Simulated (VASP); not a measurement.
# CsCd2 in VASP: further runs, part 2 of 2

VASP 6.6.1. The steps go on from the part before.

### Step 4. Single point, PBE

This run uses another cell than the first one, of 44.07 Å³/atom.

INCAR

```
ALGO     = Normal         # electronic algorithm
EDIFF    = 1E-6           # SCF threshold, eV
ENCUT    = 500            # plane-wave cutoff, eV
GGA      = PE             # functional
GGA_COMPAT= F            
ISIF     = 2              # what is computed and relaxed
ISMEAR   = 0              # smearing method
LASPH    = T              # aspherical terms in the spheres
LCHARG   = F              # write CHGCAR
LREAL    = F              # projectors in reciprocal space
LWAVE    = F              # write WAVECAR
NBANDS   = 24             # bands
NELM     = 120            # most SCF steps
PREC     = Accurate       # precision mode
SIGMA    = 0.1            # smearing width, eV
```

KPOINTS

```
k-points
0
Gamma
  6 6 4
```

POSCAR

```
CsCd2
1.0
    5.2105242827      0.0000000000      0.0000000000
   -2.6052621414      4.5124463958      0.0000000000
    0.0000000000      0.0000000000      5.6233178697
Cs Cd
1 2
Direct
    0.0000000000      0.0000000000      0.0000000000
    0.3333333333      0.6666666667      0.5000000000
    0.6666666667      0.3333333333      0.5000000000
```

Potentials or basis: VASP PAW PBE potentials, release 64 (Cs_sv, Cd).

Launch:

```
$ cat potpaw_PBE.64/Cs_sv/POTCAR potpaw_PBE.64/Cd/POTCAR > POTCAR
$ mpirun -np 1 vasp_std > vasp.out
```

OUTCAR:

```text
EDIFF = 1E-6
   ENCUT = 500
   GGA = PE
   ISIF = 2
   ISMEAR = 0
   LASPH = T
   LREAL = F
   NELM = 120
   PREC = Accurate

 ion  position               nearest neighbor table
   1  0.000  0.000  0.000-
   2  0.333  0.667  0.500-   3 3.01   3 3.01   3 3.01
   3  0.667  0.333  0.500-   2 3.01   2 3.01   2 3.01

  LATTYP: Found a hexagonal cell.
 ALAT       =     5.2105242827
 C/A-ratio  =     1.0792230426

[... 752 lines left out ...]

------------------------ aborting loop because EDIFF is reached ----------------------------------------

  FORCE on cell =-STRESS in cart. coord.  units (eV):
  Direction    XX          YY          ZZ          XY          YZ          ZX
  --------------------------------------------------------------------------------------
  -------------------------------------------------------------------------------------
  Total        0.0518203      0.0518203     -0.1112662     -0.0000000     -0.0000000     -0.0000000
  in kB        0.6279489      0.6279489     -1.3483034     -0.0000000     -0.0000000     -0.0000000
  external PRESSURE =      -0.0308018 kB  Pullay stress =       0.0000000 kB

 VOLUME and BASIS-vectors are now :
 -----------------------------------------------------------------------------
  energy-cutoff  :      500.00
  volume of cell :      132.22
      direct lattice vectors                 reciprocal lattice vectors
     5.210524283  0.000000000  0.000000000     0.191919267  0.110804640  0.000000000
    -2.605262141  4.512446396  0.000000000     0.000000000  0.221609281  0.000000000
     0.000000000  0.000000000  5.623317870     0.000000000  0.000000000  0.177830957

 POSITION                                       TOTAL-FORCE (eV/Angst)
 -----------------------------------------------------------------------------------
      0.00000      0.00000      0.00000         0.000000      0.000000      0.000000
     -0.00000      3.00830      2.81166         0.000000      0.000000      0.000000
      2.60526      1.50415      2.81166        -0.000000     -0.000000      0.000000
 -----------------------------------------------------------------------------------
    total drift:                               -0.000000      0.000000      0.000000

  FREE ENERGIE OF THE ION-ELECTRON SYSTEM (eV)
  ---------------------------------------------------
  free  energy   TOTEN  =        -2.4641832089 eV

  energy  without entropy=       -2.4507497685  energy(sigma->0) =       -2.45746649
```

stdout:

```text
POSCAR found type information on POSCAR CsCd
 POSCAR found :  2 types and       3 ions
 scaLAPACK will be used
 LDA part: xc-table for (Slater+PW92), standard interpolation
 POSCAR, INCAR and KPOINTS ok, starting setup
 FFT: planning ... GRIDC
 FFT: planning ... GRID_SOFT
 FFT: planning ... GRID
 WAVECAR not read
 entering main loop
```

Wall time 35 s (1 thread of Intel Xeon 8481C, shared host); peak memory 0.27 GiB.

Results:

```
Free energy            : -2.4642 eV
Pressure               : 0.0 GPa
Band gap on the k mesh : zero (an odd number of electrons rules out a gap without spin polarisation)
```

Levels at points of the mesh, in eV from the Fermi level:
| k point | band 12 | band 13 | band 14 | band 15 | band 16 | band 17 | band 18 | band 19 | band 20 | band 21 |
| --- | --- | --- | --- | --- | --- | --- | --- | --- | --- | --- |
| (0.00, 0.00, 0.00) | -8.46 | -8.46 | -8.44 | -5.37 | 0.93 | 1.42 | 1.42 | 1.54 | 1.65 | 4.67 |
| (0.50, 0.00, 0.00) | -8.42 | -8.25 | -8.23 | -3.66 | -2.98 | 0.83 | 0.94 | 1.51 | 3.25 | 3.67 |
| (0.00, 0.00, 0.50) | -8.44 | -8.44 | -8.43 | -4.75 | -1.35 | 2.05 | 2.12 | 2.12 | 3.10 | 3.10 |
| (0.50, 0.00, 0.50) | -8.42 | -8.26 | -8.23 | -3.88 | -2.43 | 0.36 | 0.55 | 0.82 | 2.99 | 4.71 |

Caveat: spin-orbit coupling is left out, which moves the levels of the heavy elements.

### Step 5. Overview

```tsv
cell	k mesh	smearing	gap on the mesh (eV)	pressure (GPa)
a = 5.287, b = 5.287, c = 5.357 Å, angles 90.0, 90.0, 120.0°, 3 atoms, atomic positions A	6 × 6 × 4	gaussian 0.1 eV	none	0.1
a = 5.258, b = 5.258, c = 5.529 Å, angles 90.0, 90.0, 120.0°, 3 atoms, atomic positions B	5 × 5 × 4	gaussian 0.2 eV	none	0.0
a = 5.211, b = 5.211, c = 5.623 Å, angles 90.0, 90.0, 120.0°, 3 atoms, atomic positions A	6 × 6 × 4	gaussian 0.1 eV	none	0.0
```

Alike in all rows: task single point; level PBE; potentials or basis VASP PAW PBE potentials, release 64 (Cs_sv, Cd); no spin polarisation; cutoff (eV) 500.

Caveats: spin-orbit coupling is left out, which moves the levels of the heavy elements.

Total energies depend on the potentials used, so only differences within one code and one set of settings carry meaning.
